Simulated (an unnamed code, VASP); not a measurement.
BN: VASP beside the unnamed code

File INCAR:

```
ALGO = Normal
EDIFF = 1E-6
EDIFFG = -0.005
ENCUT = 600
IBRION = 2
ISIF = 3
ISMEAR = 0
LASPH = T
LCHARG = F
LREAL = F
LWAVE = F
NELM = 100
NSW = 80
PREC = Accurate
SIGMA = 0.01
```

The input KPOINTS:

```
k-points
0
Gamma
  13 13 4
```

Contents of POSCAR:

```
BN
1.0
    2.5124282000      0.0000000000      0.0000000000
   -1.2562141000      2.1758267000      0.0000000000
    0.0000000000      0.0000000000      7.7072650000
B N
2 2
Direct
    0.3333333300      0.6666666700      0.2500000000
    0.6666666700      0.3333333300      0.7500000000
    0.3333333300      0.6666666700      0.7500000000
    0.6666666700      0.3333333300      0.2500000000
```

Input for the unnamed code:

```yaml
crystal:
  lattice:
    - [2.5124282, 0.0, 0.0]
    - [-1.2562141, 2.1758267, 0.0]
    - [0.0, 0.0, 7.707265]
  atoms:
    - { symbol: B, position: [0.33333333, 0.66666667, 0.25] }
    - { symbol: B, position: [0.66666667, 0.33333333, 0.75] }
    - { symbol: "N", position: [0.33333333, 0.66666667, 0.75] }
    - { symbol: "N", position: [0.66666667, 0.33333333, 0.25] }
basis:
  ecutwfc: 420
  xc_grid: 2
hamiltonian:
  xc: lda
  pseudopotentials: { kind: paw, paw: { folder: soft_1 } }
kpoints:
  mp_grid: { grid: [13, 13, 4] }
scf:
  occupations: { method: fixed }
  max_iter: 100
relax:
  f_tol: 0.005
  max_steps: 60
  cell: {}
output:
  forces: true
  stress: true
checkpoint:
  write: "../cell.run"
  compress: false
  write_wavefunctions: false
  write_every: 100000
```

Alike in both runs: task relaxation of cell and atoms; functional LDA; k mesh 13 × 13 × 4; no spin polarisation.

```csv
,VASP,unnamed code
version,VASP 6.6.1,unnamed code
potentials or method,"VASP PAW LDA potentials, release 64 (B, N), cutoff 600 eV",plane-wave PAW DFT
occupations,"gaussian, width 0.01 eV",fixed
valence electrons in the cell,16,16
```

VASP gave:

* relaxed volume (Å³/atom): 8.65
* relaxed cell length with the largest relative difference (Å): 6.446

What did the unnamed code give for the same quantities?

Relaxed volume (Å³/atom): 8.71; relaxed cell length with the largest relative difference (Å): 6.495.

The unnamed code warns that its potentials were made for another functional, while VASP's fit it. LDA's correlation is that of Perdew and Zunger in VASP and of Perdew and Wang (1992) in the unnamed code.

Noted on VASP's run: the volume moved by over 15 %.

Cost of the runs:

|  | VASP | unnamed code |
| --- | --- | --- |
| wall time | not given | 6.8 s |
| run on | 1 core | 2 threads |
| processor | Intel Xeon 6975P-C (Granite Rapids) | AMD EPYC 7R13 (Zen 3) |
| launch command | `mpirun -np 1 vasp_std > vasp.out` | `dft run input.yaml --threads 2 --pin off --max-ram 30146MiB --backend cpu --events-out ev --progress --plain --runs-dir out` |

Each run was timed once on a host shared with other jobs, which can slow it. The unnamed code's time covers its whole relaxation, of 12 steps. The unnamed code was a development build.
